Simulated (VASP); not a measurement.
Input of a VASP 6.6.1 run:

The input INCAR:

```
SYSTEM = Mg
ALGO = Normal
EDIFF = 1E-8
ENCUT = 520
GGA = CA
GGA_COMPAT = .False.
ISIF = 2
ISMEAR = -1
LASPH = .True.
LCHARG = .False.
LEFG = .True.
LREAL = .False.
LWAVE = .False.
NBANDS = 7
NELM = 120
PREC = Accurate
SIGMA = 0.03
```

Contents of KPOINTS:

```
k-points
0
Gamma
  19 19 19
  0 0 0
```

The input POSCAR:

```
Mg
1.0
   -1.4912650000      1.4912650000      1.4765000000
    1.4912650000     -1.4912650000      1.4765000000
    1.4912650000      1.4912650000     -1.4765000000
Mg
1
Direct
    0.0000000000      0.0000000000      0.0000000000
```

Potentials or basis: VASP PAW LDA potentials, release 64 (Mg).

The run is started by

```bash
$ cat potpaw_LDA.64/Mg/POTCAR > POTCAR
$ mpirun -np 1 vasp_std > vasp.out
```

Problem. Estimate the band gap on the k mesh.

Solution. Zero (bands 1 and 2 overlap by 4.39 eV).

Problem. Estimate the pressure.

Solution. 51.7 GPa.

Stress tensor (GPa, compression positive):
```
51.57  0.00  0.00
 0.00 51.57  0.00
 0.00  0.00 51.83
```

Caveat: the cell differs from its parent crystal (equal xx and yy strain of +1 %); the cell stands under pressure; without QUAD_EFG the Cq values of the log hold for a quadrupole moment of 1 mb, not for the nuclei.

Cost: the VASP run behind this took 27 s on one MPI rank of Intel Xeon (Emerald Rapids). The host was shared with other jobs, which can slow a run.
